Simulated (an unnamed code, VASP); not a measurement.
**MoSeS in VASP and in the unnamed code**

Contents of INCAR:

```
SYSTEM = MoSeS
ALGO = Normal
DIPOL = 0.5 0.5 0.369
EDIFF = 1E-6
ENCUT = 400
GGA = PS
GGA_COMPAT = .FALSE.
IDIPOL = 3
ISIF = 2
ISMEAR = 0
LASPH = .TRUE.
LCHARG = .TRUE.
LDIPOL = .TRUE.
LELF = .TRUE.
LREAL = .FALSE.
LVACPOTAV = .TRUE.
LVHAR = .TRUE.
LWAVE = .FALSE.
NBANDS = 20
NELM = 120
NELMDL = -8
PREC = Accurate
SIGMA = 0.04
```

File KPOINTS:

```
k-points
0
G
  12 12 1
  0 0 0
```

POSCAR

```
MoSeS
1.0
    3.2348856628      0.0000000000      0.0000000000
   -1.6174428314      2.8014931623      0.0000000000
    0.0000000000      0.0000000000     24.6000000000
S Mo Se
1 1 1
Direct
    0.6666666667      0.3333333333      0.3044578984
    0.3333333333      0.6666666667      0.3663861460
    0.6666666667      0.3333333333      0.4351433255
```

Input for the unnamed code:

```yaml
crystal:
  lattice:
    - [3.2348856628, 0.0, 0.0]
    - [-1.6174428314, 2.8014931623, 0.0]
    - [0.0, 0.0, 24.6]
  atoms:
    - { symbol: S, position: [0.6666666667, 0.3333333333, 0.3044578984] }
    - { symbol: Mo, position: [0.3333333333, 0.6666666667, 0.366386146] }
    - { symbol: Se, position: [0.6666666667, 0.3333333333, 0.4351433255] }
basis:
  ecutwfc: 420
kpoints:
  mp_grid: { grid: [12, 12, 1] }
hamiltonian:
  xc: pbesol
  pseudopotentials: { kind: paw, paw: { folder: soft_1 } }
scf:
  occupations: { method: gaussian, width: 0.04 }
  n_extra_bands: 7
  max_iter: 160
output:
  forces: true
  eigenvalues: true
efield:
  axis: 3
  dipole_correction: true
```

Alike in both runs: task single point; functional PBEsol; k mesh 12 × 12 × 1; occupations gaussian, width 0.04 eV; no spin polarisation.

|  | VASP | unnamed code |
| --- | --- | --- |
| version | VASP 6.6.1 | unnamed code |
| potentials or method | VASP PAW PBE potentials, release 64 (S, Mo_sv, Se), cutoff 400 eV | scalar-relativistic, plane waves, PAW |
| valence electrons in the cell | 26 | 36 |

```csv
,VASP,unnamed code,unnamed code less VASP
gap on the k mesh at the Fermi level (eV),1.60,1.59,-0.007
least direct gap on the mesh (eV),1.60,1.60,-0.002
rms of the force components (eV/Å),0.068,0.070,+0.0029
```

VASP's potentials were made for PBE, not for PBEsol, and the unnamed code warns of the same on its side. Atom by atom the forces differ by 0.021 eV/Å (rms over components). VASP's potentials hold 26 valence electrons a cell and the unnamed code's 36, so a difference there can come from the potentials and not from the codes.

Run times:

|  | VASP | unnamed code |
| --- | --- | --- |
| wall time | not given | 4.8 s |
| run on | 1 core | 2 threads |
| processor | Intel Xeon 8259CL | Intel Xeon 6975P-C (Granite Rapids) |
| launch command | `mpirun -np 1 vasp_std > vasp.out` | `dft run input.yaml --threads 2 --pin off --max-ram 5120MiB --backend cpu --events-out ev --progress --plain --runs-dir out` |

Each time is that of a single run on a host shared with other jobs, which can slow it. A time includes anything else that the run computed. The unnamed code was a development build.
